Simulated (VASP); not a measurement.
# Ag (R32) in VASP: single point with LDA

Aim: the single point of Ag with LDA.

Everything below comes from runs of VASP 6.6.1. Logs are shortened: lines on timing, memory, paths and dates and some standing lists are left out, and cuts for length are marked.

### 1 The cell of the first run

The structure is trigonal, space group R32 (No. 155). Conventional cell: a = 7.132 Å, b = 7.132 Å, c = 8.505 Å, α = 90.00°, β = 90.00°, γ = 120.00°. Within 4.2 Å of Ag (site symmetry 2) lie 8 Ag at 3.04 to 4.14 Å.

### 2 Single point, LDA

Input file INCAR:

```
SYSTEM = Ag
  ALGO = Normal
  EDIFF = 1E-6
  ENCUT = 500
  GGA_COMPAT = .FALSE.
  ISIF = 2
  ISMEAR = -1
  LASPH = .TRUE.
  LCHARG = .TRUE.
  LELF = .TRUE.
  LREAL = .FALSE.
  LVHAR = .TRUE.
  LWAVE = .FALSE.
  NBANDS = 24
  NELM = 120
  PREC = Accurate
  SIGMA = 0.15
```

Input file KPOINTS:

```
k-points
0
G
  4 4 4
  0 0 0
```

Input file POSCAR:

```
Ag
1.0
    3.5658080200      2.0587202200      2.8349759200
   -3.5658080200      2.0587202200      2.8349759200
    0.0000000000     -4.1174404400      2.8349759200
Ag
3
Direct
    0.0780340000      0.5000000000      0.9219660000
    0.9219660000      0.0780340000      0.5000000000
    0.5000000000      0.9219660000      0.0780340000
```

Potentials or basis: VASP PAW LDA potentials, release 64 (Ag).

Started as:

```
> cat potpaw_LDA.64/Ag/POTCAR > POTCAR
> mpirun -np 1 vasp_std > vasp.out
```

OUTCAR:

```text
SYSTEM = Ag
   EDIFF = 1E-6
   ENCUT = 500
   ISIF = 2
   ISMEAR = -1
   LASPH = .TRUE.
   LREAL = .FALSE.
   NELM = 120
   PREC = Accurate

 ion  position               nearest neighbor table
   1  0.078  0.500  0.922-   3 3.04   2 3.04
   2  0.922  0.078  0.500-   1 3.04   3 3.04
   3  0.500  0.922  0.078-   1 3.04   2 3.04

  LATTYP: Found a trigonal (rhomboedric) cell.
 ALAT       =     4.9990403326
 COS(alpha) =    -0.0175895284

  Lattice vectors:

 A1 = (   3.5658080200,   2.0587202200,   2.8349759200)
 A2 = (  -3.5658080200,   2.0587202200,   2.8349759200)
 A3 = (   0.0000000000,  -4.1174404400,   2.8349759200)

Analysis of symmetry for initial positions (statically):
=====================================================================
 Subroutine PRICEL returns:
 Original cell was already a primitive cell.

 Routine SETGRP: Setting up the symmetry group for a
 trigonal (rhombohedral) supercell.

 Subroutine GETGRP returns: Found  6 space group operations
 (whereof  6 operations were pure point group operations)
 out of a pool of 12 trial point group operations.

The static configuration has the point symmetry D_3 .

Analysis of symmetry for dynamics (positions and initial velocities):
=====================================================================
 Subroutine PRICEL returns:
 Original cell was already a primitive cell.

 Routine SETGRP: Setting up the symmetry group for a
 trigonal (rhombohedral) supercell.

 Subroutine GETGRP returns: Found  6 space group operations
 (whereof  6 operations were pure point group operations)
 out of a pool of 12 trial point group operations.

The dynamic configuration has the point symmetry D_3 .

 Subroutine INISYM returns: Found  6 space group operations
 (whereof  6 operations are pure point group operations),
 and found     1 'primitive' translations

----------------------------------------------------------------------------------------

                                     Primitive cell

  volume of cell :     124.8694

  direct lattice vectors                    reciprocal lattice vectors
     3.565808020  2.058720220  2.834975920     0.140220673  0.080956443  0.117578894
    -3.565808020  2.058720220  2.834975920    -0.140220673  0.080956443  0.117578894
     0.000000000 -4.117440440  2.834975920     0.000000000 -0.161912887  0.117578894

  length of vectors
     4.999040333  4.999040333  4.999040332     0.200101422  0.200101422  0.200101422

  position of ions in fractional coordinates (direct lattice)
[... 67 lines left out ...]
   ENCUT  =  500.0 eV  36.75 Ry    6.06 a.u.   9.11  9.11  9.11*2*pi/ulx,y,z
   NELM   =    120;   NELMIN=  2; NELMDL= -5     # of ELM steps
   EDIFF  = 0.1E-05   stopping-criterion for ELM
   LREAL  =      F    real-space projection
   EDIFFG = 0.1E-04   stopping-criterion for IOM
   NSW    =      0    number of steps for IOM
   IBRION =     -1    ionic relax: 0-MD 1-quasi-New 2-CG
   NFREE  =      0    steps in history (QN), initial steepest desc. (CG)
   ISIF   =      2    stress and relaxation
   ISYM   =      2    0-nonsym 1-usesym 2-fastsym
   POTIM  = 0.5000    time-step for ionic-motion
   TEBEG  =    0.0;   TEEND  =   0.0 temperature during run
   PSTRESS=    0.0 pullay stress
   NELECT =      33.0000    total number of electrons
   NUPDOWN=      -1.0000    fix difference up-down
   EMIN   =  10.00;   EMAX   =-10.00  energy-range for DOS
   EFERMI =   0.00;   METHOD = LEGACY
   ISMEAR =    -1;   SIGMA  =   0.15  broadening in eV -4-tet -1-fermi 0-gaus
   EFERMI_NEDOS =   21; number of points for ismear=-14 and -15
   IALGO  =     38    algorithm
   IMIX   =      4    mixing-type and parameters
     AMIX     =   0.40;   BMIX     =  1.00
     AMIX_MAG =   1.60;   BMIX_MAG =  1.00
  volume/ion in A,a.u.               =      41.62       280.89
  Fermi-wavevector in a.u.,A,eV,Ry     =   1.050576  1.985301 15.016887  1.103710
  Thomas-Fermi vector in A             =   2.185585
   LORBIT       =      0    0 simple, 1 ext, 2 COOP (PROOUT), +10 PAW based schemes
   GGA     = CA    functional components
   LHFCALC =     F    Hartree Fock is set to
   AEXX    =    0.0000 exact exchange contribution
   IVDW    =     0    specifies the selected vdW correction
   LEPSILON=     F    determine dielectric tensor
   LRPA    =     F    only Hartree local field effects (RPA)
 non-spin polarized calculation
  energy-cutoff  :      500.00
  volume of cell :      124.87
 maximum number of plane-waves:      3184
   NGX = 19   NGY = 19   NGZ = 19

 number of electron      32.9999998 magnetization

 Free energy of the ion-electron system (eV)
  ---------------------------------------------------
  ext. energy  EPLUGINS =         0.00000000
  ---------------------------------------------------
  free energy    TOTEN  =        -5.96950426 eV

  energy without entropy =       -5.87587572  energy(sigma->0) =       -5.92268999

 E-fermi :   0.2564     XC(G=0):  -7.9431

 val. band max:        0.1258282658   @ k =   0.5000   0.5000   0.0000
 cond. band min:       0.2883333342   @ k =   0.5000   0.5000   0.0000
 fundamental gap:      0.1625050684
 Fermi energy:         0.2563781866

 k-point     1 :       0.0000    0.0000    0.0000
  band No.  band energies     occupation
      1      -3.8046      2.00000
      2      -3.3842      2.00000
      3      -3.3842      2.00000
      4      -3.3317      2.00000
      5      -3.0843      2.00000
      6      -3.0843      2.00000
[... 340 lines left out ...]
     23       5.2150      0.00000
     24      12.6734      0.00000

------------------------ aborting loop because EDIFF is reached ----------------------------------------

  FORCE on cell =-STRESS in cart. coord.  units (eV):
  Direction    XX          YY          ZZ          XY          YZ          ZX
  --------------------------------------------------------------------------------------
  -------------------------------------------------------------------------------------
  Total       -5.2589213     -5.2589213     -7.5000590     -0.0000000      0.0000000     -0.0000000
  in kB      -67.4763126    -67.4763126    -96.2319642     -0.0000000      0.0000000     -0.0000000
  external PRESSURE =     -77.0615298 kB  Pullay stress =       0.0000000 kB

 VOLUME and BASIS-vectors are now :
 -----------------------------------------------------------------------------
  energy-cutoff  :      500.00
  volume of cell :      124.87
      direct lattice vectors                 reciprocal lattice vectors
     3.565808020  2.058720220  2.834975920     0.140220673  0.080956443  0.117578894
    -3.565808020  2.058720220  2.834975920    -0.140220673  0.080956443  0.117578894
     0.000000000 -4.117440440  2.834975920     0.000000000 -0.161912887  0.117578894

 POSITION                                       TOTAL-FORCE (eV/Angst)
 -----------------------------------------------------------------------------------
     -1.50465     -2.60613      4.25246        -0.006335     -0.010973      0.000000
      3.00930      0.00000      4.25246         0.012671      0.000000     -0.000000
     -1.50465      2.60613      4.25246        -0.006335      0.010973      0.000000
 -----------------------------------------------------------------------------------
    total drift:                               -0.000000      0.000000     -0.000000

  FREE ENERGIE OF THE ION-ELECTRON SYSTEM (eV)
  ---------------------------------------------------
  free  energy   TOTEN  =        -5.9695042562 eV

  energy  without entropy=       -5.8758757159  energy(sigma->0) =       -5.92268999
```

OSZICAR:

```text
N       E                     dE             d eps       ncg     rms          rms(c)
DAV:   1     0.170630572810E+03    0.17063E+03   -0.14333E+04   624   0.114E+03
DAV:   2    -0.237863808617E+01   -0.17301E+03   -0.15819E+03   680   0.241E+02
DAV:   3    -0.611925864406E+01   -0.37406E+01   -0.37132E+01   760   0.381E+01
DAV:   4    -0.613823098923E+01   -0.18972E-01   -0.18971E-01   752   0.274E+00
DAV:   5    -0.613844619195E+01   -0.21520E-03   -0.21520E-03   776   0.296E-01    0.225E+00
DAV:   6    -0.597473995487E+01    0.16371E+00   -0.68755E-01   656   0.616E+00    0.177E+00
DAV:   7    -0.597161404403E+01    0.31259E-02   -0.74452E-03   744   0.527E-01    0.107E+00
DAV:   8    -0.596948034416E+01    0.21337E-02   -0.18600E-03   712   0.314E-01    0.365E-02
DAV:   9    -0.596949424028E+01   -0.13896E-04   -0.67656E-05   768   0.435E-02    0.233E-02
DAV:  10    -0.596950350205E+01   -0.92618E-05   -0.11026E-05   680   0.214E-02    0.778E-03
DAV:  11    -0.596950425618E+01   -0.75412E-06   -0.10585E-06   488   0.495E-03
   1 F= -.59695043E+01 E0= -.59226900E+01  d E =-.936285E-01
```

stdout:

```text
POSCAR found type information on POSCAR Ag
 POSCAR found :  1 types and       3 ions
 scaLAPACK will be used
 LDA part: xc-table for (Slater(with rela. corr.)+CA(PZ))
 , standard interpolation
 POSCAR, INCAR and KPOINTS ok, starting setup
 FFT: planning ... GRIDC
 FFT: planning ... GRID_SOFT
 FFT: planning ... GRID
 WAVECAR not read
 entering main loop
```

Run time: 19 s. Hardware: 1 thread of Intel Xeon Platinum 8259CL at 2.50GHz (Skylake/Cascade Lake), shared host; peak memory 0.18 GiB.

Results:

```
Free energy            : -5.9695 eV
Pressure               : -7.7 GPa
Largest force          : 0.013 eV/Å
Band gap on the k mesh : zero (an odd number of electrons rules out a gap without spin polarisation)
```

Forces on the atoms (eV/Å):
```
Ag  -0.006 -0.011  0.000
Ag   0.013  0.000  0.000
Ag  -0.006  0.011  0.000
```

Caveat: the cell stands under tension.

The gap in the log of VASP goes by the Fermi energy; the results here count the filled bands.